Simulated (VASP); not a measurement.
Here is a VASP 6.6.1 calculation.

INCAR

```
PREC     = Accurate       # precision mode
ENCUT    = 500            # plane-wave cutoff, eV
EDIFF    = 1E-8           # SCF threshold, eV
ISMEAR   = -1             # smearing method
SIGMA    = 0.15           # smearing width, eV
LREAL    = F              # projectors in reciprocal space
LASPH    = T              # aspherical terms in the spheres
NELM     = 120            # most SCF steps
ALGO     = Normal         # electronic algorithm
ISIF     = 2              # what is computed and relaxed
LWAVE    = F              # write WAVECAR
LCHARG   = T              # write CHGCAR
NBANDS   = 26             # bands
IBRION   = 8              # ionic algorithm
NSW      = 1              # ionic steps
GGA_COMPAT= F
```

File KPOINTS:

```
regular mesh
0
Gamma
  12 12 12
```

Contents of POSCAR:

```
Sn2Pt
1.0
    0.0000000000      3.2040801406      3.2040801406
    3.2040801406      0.0000000000      3.2040801406
    3.2040801406      3.2040801406      0.0000000000
Sn Pt
2 1
Direct
    0.2500000000      0.2500000000      0.2500000000
    0.7500000000      0.7500000000      0.7500000000
    0.0000000000      0.0000000000      0.0000000000
```

Potentials or basis: VASP PAW LDA potentials, release 64 (Sn_d, Pt).

Run with:

```bash
$ cat potpaw_LDA.64/Sn_d/POTCAR potpaw_LDA.64/Pt/POTCAR > POTCAR
$ mpirun -np 1 vasp_std > vasp.out
```

Task: Predict the highest phonon frequency at Γ.

Result: 146 cm⁻¹.

Phonon frequencies in cm⁻¹ (negative: imaginary):
```csv
q point,frequencies
"(0.000, 0.000, 0.000)",0 0 0 135 135 135 146 146 146
```

The LDA phonon run behind this took 29 min of wall time on one MPI rank of virtual AMD Turin. The host was shared, so the time is rough.
